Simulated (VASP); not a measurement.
# SnO2 (R-3m) in VASP: settings compared

SnO2 is run at these levels: PBE, PBE+D3(BJ), PBE+D4; tasks: single point, relaxation of cell and atoms.

All numbers are computed with VASP 6.6.1; they aren't measurements. Logs are shortened: lines on timing, memory, paths and dates and some standing lists are left out, and cuts for length are marked.

### Step 1. The cell of the first run

The structure is trigonal, space group R-3m (No. 166). The conventional cell has a = 3.235 Å, b = 3.235 Å, c = 14.621 Å, α = 90.00°, β = 90.00°, γ = 120.00°. Sn (site symmetry -3m) has 6 O at 2.12 Å within 2.8 Å. Within 2.8 Å of O (site symmetry 3m) lie 3 Sn at 2.12 Å and 3 O at 2.75 Å.

### Step 2. Single point, PBE

The input, INCAR:

```
PREC = Accurate
ENCUT = 520
EDIFF = 1E-7
ISMEAR = -1
SIGMA = 0.05
LREAL = False
LASPH = True
NELM = 60
ALGO = Normal
ISIF = 2
LWAVE = False
LCHARG = False
GGA = PE
NBANDS = 20
```

The input, KPOINTS:

```
Automatic mesh
0
Gamma
  10 10 10
```

The input, POSCAR:

```
SnO2
1.0
    1.6173293811      0.9337655535      4.8737734268
   -1.6173293811      0.9337655535      4.8737734268
    0.0000000000     -1.8675311070      4.8737734268
Sn O
1 2
Direct
    0.5000000000      0.5000000000      0.5000000000
    0.7645219093      0.7645219093      0.7645219093
    0.2354780907      0.2354780907      0.2354780907
```

Potentials or basis: VASP PAW PBE potentials, release 64 (Sn_d, O).

Launch:

```
> cat potpaw_PBE.64/Sn_d/POTCAR potpaw_PBE.64/O/POTCAR > POTCAR
> mpirun -np 1 vasp_std > vasp.out
```

OUTCAR:

```text
PREC = Accurate
   ENCUT = 520
   EDIFF = 1E-7
   ISMEAR = -1
   LREAL = False
   LASPH = True
   NELM = 60
   ISIF = 2
   GGA = PE

 ion  position               nearest neighbor table
   1  0.500  0.500  0.500-   3 2.12   2 2.12   3 2.12   3 2.12   2 2.12   2 2.12
   2  0.765  0.765  0.765-   1 2.12   1 2.12   1 2.12
   3  0.235  0.235  0.235-   1 2.12   1 2.12   1 2.12

  LATTYP: Found a trigonal (rhomboedric) cell.
 ALAT       =     5.2193236968
 COS(alpha) =     0.8079569991

  Lattice vectors:

 A1 = (   1.6173293811,   0.9337655535,   4.8737734268)
 A2 = (  -1.6173293811,   0.9337655535,   4.8737734268)
 A3 = (   0.0000000000,  -1.8675311070,   4.8737734268)

Analysis of symmetry for initial positions (statically):
=====================================================================
 Subroutine PRICEL returns:
 Original cell was already a primitive cell.

 Routine SETGRP: Setting up the symmetry group for a
 trigonal (rhombohedral) supercell.

 Subroutine GETGRP returns: Found 12 space group operations
 (whereof 12 operations were pure point group operations)
 out of a pool of 12 trial point group operations.

The static configuration has the point symmetry D_3d.

Analysis of symmetry for dynamics (positions and initial velocities):
=====================================================================
 Subroutine PRICEL returns:
 Original cell was already a primitive cell.

 Routine SETGRP: Setting up the symmetry group for a
 trigonal (rhombohedral) supercell.

 Subroutine GETGRP returns: Found 12 space group operations
 (whereof 12 operations were pure point group operations)
 out of a pool of 12 trial point group operations.

The dynamic configuration has the point symmetry D_3d.

 Subroutine INISYM returns: Found 12 space group operations
 (whereof 12 operations are pure point group operations),
 and found     1 'primitive' translations

----------------------------------------------------------------------------------------

                                     Primitive cell

  volume of cell :      44.1624

  direct lattice vectors                    reciprocal lattice vectors
     1.617329381  0.933765554  4.873773427     0.309151621  0.178488772  0.068393276
    -1.617329381  0.933765554  4.873773427    -0.309151621  0.178488772  0.068393276
     0.000000000 -1.867531107  4.873773427     0.000000000 -0.356977543  0.068393276

  length of vectors
     5.219323697  5.219323697  5.219323697     0.363470228  0.363470228  0.363470228

  position of ions in fractional coordinates (direct lattice)
     0.500000000  0.500000000  0.500000000
     0.764521909  0.764521909  0.764521909
     0.235478091  0.235478091  0.235478091

  ion indices of the primitive-cell ions
   primitive index   ion index
                 1           1
                 2           2
                 3           3

----------------------------------------------------------------------------------------

 KPOINTS: Automatic mesh

Automatic generation of k-mesh.
 Grid dimensions read from file:
 generate k-points for:   10   10   10

 Generating k-lattice:

  Cartesian coordinates                     Fractional coordinates (reciprocal lattice)
     0.030915162  0.017848877  0.006839328     0.100000000 -0.000000000  0.000000000
    -0.030915162  0.017848877  0.006839328    -0.000000000  0.100000000  0.000000000
     0.000000000 -0.035697754  0.006839328     0.000000000  0.000000000  0.100000000

  Length of vectors
     0.036347023  0.036347023  0.036347023

  Shift w.r.t. Gamma in fractional coordinates (k-lattice)
     0.000000000  0.000000000  0.000000000

 Subroutine IBZKPT returns following result:
 ===========================================

 Found    116 irreducible k-points:

 Following reciprocal coordinates:
            Coordinates               Weight
  0.000000  0.000000  0.000000      1.000000
  0.100000  0.000000  0.000000      6.000000
  0.200000  0.000000  0.000000      6.000000
  0.300000  0.000000  0.000000      6.000000
  0.400000  0.000000  0.000000      6.000000
  0.500000  0.000000  0.000000      3.000000
[... 16 lines left out ...]
  0.300000  0.300000  0.000000      6.000000
  0.400000  0.300000  0.000000     12.000000
 [... further k-points ...]
   k-points           NKPTS =    116   k-points in BZ     NKDIM =    116   number of bands    NBANDS=     20
   number of dos      NEDOS =    301   number of ions     NIONS =      3
   total plane-waves  NPLWV =  64000
   dimension x,y,z NGX =    40 NGY =   40 NGZ =   40
   dimension x,y,z NGXF=    80 NGYF=   80 NGZF=   80
   ions per type =               1   2
   NGX,Y,Z   is equivalent  to a cutoff of  12.74, 12.74, 12.74 a.u.
   NGXF,Y,Z  is equivalent  to a cutoff of  25.48, 25.48, 25.48 a.u.
 SYSTEM =  unknown system
   PREC   = accura    normal or accurate (medium, high low for compatibility)
   ISTART =      0    job   : 0-new  1-cont  2-samecut
   ICHARG =      2    charge: 1-file 2-atom 10-const
   ISPIN  =      1    spin polarized calculation?
   LNONCOLLINEAR =      F non collinear calculations
   LSORBIT =      F    spin-orbit coupling
   LASPH  =      T    aspherical Exc in radial PAW
   ENCUT  =  520.0 eV  38.22 Ry    6.18 a.u.   9.70  9.70  9.70*2*pi/ulx,y,z
   NELM   =     60;   NELMIN=  2; NELMDL= -5     # of ELM steps
   EDIFF  = 0.1E-06   stopping-criterion for ELM
   LREAL  =      F    real-space projection
   EDIFFG = 0.1E-05   stopping-criterion for IOM
   NSW    =      0    number of steps for IOM
   IBRION =     -1    ionic relax: 0-MD 1-quasi-New 2-CG
   NFREE  =      0    steps in history (QN), initial steepest desc. (CG)
   ISIF   =      2    stress and relaxation
   ISYM   =      2    0-nonsym 1-usesym 2-fastsym
   POTIM  = 0.5000    time-step for ionic-motion
   TEBEG  =    0.0;   TEEND  =   0.0 temperature during run
   PSTRESS=    0.0 pullay stress
   NELECT =      26.0000    total number of electrons
   NUPDOWN=      -1.0000    fix difference up-down
   EMIN   =  10.00;   EMAX   =-10.00  energy-range for DOS
   EFERMI =   0.00;   METHOD = LEGACY
   ISMEAR =    -1;   SIGMA  =   0.05  broadening in eV -4-tet -1-fermi 0-gaus
   EFERMI_NEDOS =   21; number of points for ismear=-14 and -15
   IALGO  =     38    algorithm
   IMIX   =      4    mixing-type and parameters
     AMIX     =   0.40;   BMIX     =  1.00
     AMIX_MAG =   1.60;   BMIX_MAG =  1.00
  volume/ion in A,a.u.               =      14.72        99.34
  Fermi-wavevector in a.u.,A,eV,Ry     =   1.372087  2.592868 25.614637  1.882623
  Thomas-Fermi vector in A             =   2.497726
   LORBIT       =      0    0 simple, 1 ext, 2 COOP (PROOUT), +10 PAW based schemes
   GGA     = PE    functional components
   LHFCALC =     F    Hartree Fock is set to
   AEXX    =    0.0000 exact exchange contribution
   IVDW    =     0    specifies the selected vdW correction
   LEPSILON=     F    determine dielectric tensor
   LRPA    =     F    only Hartree local field effects (RPA)
 non-spin polarized calculation
  energy-cutoff  :      520.00
  volume of cell :       44.16
 maximum number of plane-waves:      1212
   NGX = 19   NGY = 19   NGZ = 19

 number of electron      26.0000002 magnetization

 Free energy of the ion-electron system (eV)
  ---------------------------------------------------
  ext. energy  EPLUGINS =         0.00000000
  ---------------------------------------------------
  free energy    TOTEN  =       -18.20087829 eV

  energy without entropy =      -18.20087829  energy(sigma->0) =      -18.20087829

 E-fermi :   4.2031     XC(G=0):  -9.8737

 val. band max:        3.1170605891   @ k =  -0.2000   0.2000   0.0000
 cond. band min:       5.0862557398   @ k =   0.0000   0.0000   0.0000
 fundamental gap:      1.9691951507
 Fermi energy:         4.2031420375

 k-point     1 :       0.0000    0.0000    0.0000
  band No.  band energies     occupation
      1     -16.8915      2.00000
      2     -16.6676      2.00000
      3     -16.6676      2.00000
      4     -16.4908      2.00000
      5     -16.4908      2.00000
      6     -14.8126      2.00000
[... 12 lines left out ...]
     19      20.2813      0.00000
     20      20.2815      0.00000

 k-point     2 :       0.1000    0.0000    0.0000
  band No.  band energies     occupation
      1     -16.8571      2.00000
      2     -16.7423      2.00000
      3     -16.6476      2.00000
      4     -16.5093      2.00000
      5     -16.4907      2.00000
      6     -14.7435      2.00000
[... 12 lines left out ...]
     19      18.3959      0.00000
     20      20.3381      0.00000

 k-point     3 :       0.2000    0.0000    0.0000
  band No.  band energies     occupation
      1     -16.9809      2.00000
      2     -16.7290      2.00000
      3     -16.6052      2.00000
      4     -16.5359      2.00000
      5     -16.4797      2.00000
      6     -14.5267      2.00000
[... 12 lines left out ...]
     19      16.9571      0.00000
     20      20.5762      0.00000

 k-point     4 :       0.3000    0.0000    0.0000
  band No.  band energies     occupation
      1     -17.2141      2.00000
      2     -16.6434      2.00000
      3     -16.5831      2.00000
      4     -16.5362      2.00000
      5     -16.4343      2.00000
      6     -14.1793      2.00000
[... 12 lines left out ...]
     19      16.0831      0.00000
     20      19.1531      0.00000

 k-point     5 :       0.4000    0.0000    0.0000
  band No.  band energies     occupation
      1     -17.3853      2.00000
      2     -16.6323      2.00000
      3     -16.5833      2.00000
      4     -16.4859      2.00000
      5     -16.3782      2.00000
      6     -13.8136      2.00000
[... 12 lines left out ...]
     19      15.8310      0.00000
     20      17.4910      0.00000
[... 353 lines left out ...]
      6     -13.3864      2.00000
[... 12 lines left out ...]
     19      16.5212      0.00000
     20      17.2445      0.00000

 k-point    22 :      -0.2000    0.2000    0.0000
  band No.  band energies     occupation
      1     -17.1880      2.00000
      2     -16.7822      2.00000
      3     -16.5593      2.00000
      4     -16.5585      2.00000
      5     -16.4165      2.00000
      6     -13.8703      2.00000
[... 12 lines left out ...]
     19      16.6195      0.00000
     20      18.0691      0.00000

 k-point    23 :       0.3000    0.3000    0.0000
  band No.  band energies     occupation
      1     -17.2130      2.00000
      2     -16.6428      2.00000
      3     -16.5828      2.00000
      4     -16.5365      2.00000
      5     -16.4343      2.00000
      6     -14.1814      2.00000
[... 12 lines left out ...]
     19      15.7216      0.00000
     20      21.0525      0.00000

 k-point    24 :       0.4000    0.3000    0.0000
  band No.  band energies     occupation
      1     -17.2814      2.00000
      2     -16.6784      2.00000
      3     -16.5959      2.00000
      4     -16.5178      2.00000
      5     -16.4069      2.00000
      6     -13.8772      2.00000
[... 12 lines left out ...]
     19      16.2160      0.00000
     20      20.0335      0.00000

 [... further k-points ...]

------------------------ aborting loop because EDIFF is reached ----------------------------------------

  FORCE on cell =-STRESS in cart. coord.  units (eV):
  Direction    XX          YY          ZZ          XY          YZ          ZX
  --------------------------------------------------------------------------------------
  -------------------------------------------------------------------------------------
  Total        0.1959648      0.1959648      0.0626283      0.0000000     -0.0000000      0.0000000
  in kB        7.1094470      7.1094470      2.2721033      0.0000000     -0.0000000      0.0000000
  external PRESSURE =       5.4969991 kB  Pullay stress =       0.0000000 kB

 VOLUME and BASIS-vectors are now :
 -----------------------------------------------------------------------------
  energy-cutoff  :      520.00
  volume of cell :       44.16
      direct lattice vectors                 reciprocal lattice vectors
     1.617329381  0.933765554  4.873773427     0.309151621  0.178488772  0.068393276
    -1.617329381  0.933765554  4.873773427    -0.309151621  0.178488772  0.068393276
     0.000000000 -1.867531107  4.873773427     0.000000000 -0.356977543  0.068393276

 POSITION                                       TOTAL-FORCE (eV/Angst)
 -----------------------------------------------------------------------------------
      0.00000      0.00000      7.31066         0.000000      0.000000      0.000000
      0.00000      0.00000     11.17832        -0.000000      0.000000     -0.049126
      0.00000      0.00000      3.44300        -0.000000     -0.000000      0.049126
 -----------------------------------------------------------------------------------
    total drift:                                0.000000      0.000000      0.000000

  FREE ENERGIE OF THE ION-ELECTRON SYSTEM (eV)
  ---------------------------------------------------
  free  energy   TOTEN  =       -18.2008782867 eV

  energy  without entropy=      -18.2008782865  energy(sigma->0) =      -18.20087829
```

It took 2.8 min on 1 thread of Intel Xeon Platinum 8175M at 2.50GHz (Skylake/Cascade Lake), shared host; peak memory 0.29 GiB.

Results:

| Item | Value |
| --- | --- |
| Free energy | -18.2009 eV |
| Pressure | 0.5 GPa |
| Largest force | 0.049 eV/Å |
| Band gap on the k mesh | 1.97 eV (least direct gap 2.14 eV) |

Forces on the atoms (eV/Å):
```
Sn   0.000  0.000  0.000
O    0.000  0.000 -0.049
O    0.000  0.000  0.049
```

Caveat: spin-orbit coupling is left out, which moves the levels of the heavy elements. A k mesh can miss the band edges.

### Step 3. Relaxation of cell and atoms, PBE+D3(BJ)

This run uses another cell than the first one, of 14.50 Å³/atom.

The input, INCAR:

```
PREC = Accurate
ENCUT = 600
EDIFF = 1E-6
ISMEAR = -1
SIGMA = 0.05
LREAL = F
LASPH = T
NELM = 80
ALGO = Normal
ISIF = 3
LWAVE = F
LCHARG = F
GGA = PE
IVDW = 12
IBRION = 2
NSW = 60
EDIFFG = -0.01
```

KPOINTS is that of step 2.

The input, POSCAR:

```
SnO2
1.0
    1.6170930752      0.9336291223      4.8005925840
   -1.6170930752      0.9336291223      4.8005925840
    0.0000000000     -1.8672582446      4.8005925840
Sn O
1 2
Direct
    0.5000000000      0.5000000000      0.5000000000
    0.7628300000      0.7628300000      0.7628300000
    0.2371700000      0.2371700000      0.2371700000
```

Potentials or basis: VASP PAW PBE potentials, release 64 (Sn_d, O).

Launch:

```
> cat potpaw_PBE.64/Sn_d/POTCAR potpaw_PBE.64/O/POTCAR > POTCAR
> mpirun -np 1 vasp_std > vasp.out
```

It took 26 min on 1 thread of Intel Xeon Platinum 8175M at 2.50GHz (Skylake/Cascade Lake), shared host; peak memory 0.35 GiB.

Results (log left out):

| Item | Value |
| --- | --- |
| Free energy | -18.7830 eV |
| Relaxed volume | 12.89 Å³/atom |
| Relaxed cell | a = 4.636 Å, b = 4.636 Å, c = 4.636 Å, α = 40.97°, β = 40.97°, γ = 40.97° |
| Space group after relaxing (to 0.1 Å) | R-3m (No. 166) |
| Energy gained by relaxing | 16.5 meV/atom |
| Ionic steps | 11 |
| Pressure after relaxing | -0.1 GPa |
| Largest force after relaxing | 0.008 eV/Å |
| Band gap on the k mesh | 1.45 eV |
| Dispersion energy per atom | -0.203 eV |

Forces on the atoms (eV/Å):
```
Sn   0.000  0.000  0.000
O    0.000  0.000  0.008
O    0.000  0.000 -0.008
```

Stress tensor (GPa, compression positive):
```
-0.09  0.00  0.00
 0.00 -0.09  0.00
 0.00  0.00  0.01
```

Step by step:
| step | energy change (eV) | largest force (eV/Å) | pressure (GPa) | volume (Å³) |
| --- | --- | --- | --- | --- |
| 1 | 0.0000 | 0.0755 | -2.28 | 43.49 |
| 2 | -0.0018 | 0.3119 | 2.15 | 42.20 |
| 3 | -0.0055 | 0.1331 | 0.08 | 42.78 |
| 4 | -0.0102 | 0.1535 | 0.06 | 42.50 |
| 5 | -0.0224 | 0.2163 | -0.06 | 41.68 |
| 6 | -0.0359 | 0.3335 | 0.12 | 39.99 |
| 7 | -0.0414 | 0.2231 | -0.49 | 39.79 |
| 8 | -0.0466 | 0.0472 | -1.74 | 39.30 |
| 9 | -0.0491 | 0.0522 | -0.05 | 38.56 |
| 10 | -0.0492 | 0.0514 | -0.31 | 38.67 |
| 11 | -0.0494 | 0.0080 | -0.06 | 38.67 |

Final structure:
```
CELL_PARAMETERS angstrom
1.62251 0.93676 4.24094
-1.62251 0.93676 4.24094
0.00000 -1.87351 4.24094
ATOMIC_POSITIONS crystal
Sn 0.50000 0.50000 0.50000
O 0.75558 0.75558 0.75558
O 0.24442 0.24442 0.24442
```

Levels at points of the mesh, in eV from the valence-band top:
```
           k point  band 11  band 12  band 13  band 14  band 15  band 16
(0.00, 0.00, 0.00)    -1.31    -1.31     0.00     1.45     5.36    10.53
(0.50, 0.00, 0.00)    -1.97    -1.15    -1.02     5.22     7.80     9.76
(0.50, 0.50, 0.00)    -1.11    -0.60    -0.07     4.67     6.64    10.77
(0.50, 0.50, 0.50)    -1.75    -1.13    -1.13     3.47     5.72    11.01
```

Caveat: spin-orbit coupling is left out, which moves the levels of the heavy elements. A k mesh can miss the band edges.

(Continued in part 2 of 2.)
